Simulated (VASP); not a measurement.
Here is a VASP 6.6.1 calculation.

File INCAR:

```
SYSTEM = CdS
PREC     = Accurate       ! precision mode
ENCUT    = 500            ! plane-wave cutoff, eV
EDIFF    = 1E-6           ! SCF threshold, eV
ISMEAR   = 0              ! smearing method
SIGMA    = 0.02           ! smearing width, eV
LREAL    = .FALSE.        ! projectors in reciprocal space
LASPH    = .TRUE.         ! aspherical terms in the spheres
NELM     = 120            ! most SCF steps
ALGO     = Normal         ! electronic algorithm
ISIF     = 2              ! what is computed and relaxed
LWAVE    = .FALSE.        ! write WAVECAR
LCHARG   = .FALSE.        ! write CHGCAR
GGA      = PE             ! functional
NBANDS   = 26             ! bands
GGA_COMPAT= .FALSE.
```

Contents of KPOINTS:

```
regular mesh
0
G
  9 9 4
  0 0 0
```

Contents of POSCAR:

```
CdS
1.0
    4.1966854055      0.0000000000      0.0000000000
   -2.0983427027      3.6344361728      0.0000000000
    0.0000000000      0.0000000000      6.8282741209
Cd S
2 2
Direct
    0.3333333333      0.6666666667      0.0007005775
    0.6666666667      0.3333333333      0.5007005775
    0.3333333333      0.6666666667      0.3772994225
    0.6666666667      0.3333333333      0.8772994225
```

Potentials or basis: VASP PAW PBE potentials, release 64 (Cd, S).

The run is started by

```sh
$ cat potpaw_PBE.64/Cd/POTCAR potpaw_PBE.64/S/POTCAR > POTCAR
$ mpirun -np 1 vasp_std > vasp.out
```

(1) Estimate the pressure.

(2) What does it give for the band gap on the k mesh?

Results:

(1) 0.3 GPa.

(2) 1.11 eV.

Cost: the PBE single point behind this (4 atoms in its input) needed 43 s of wall time on one MPI rank of Intel Xeon 8481C. The host was shared with other jobs.
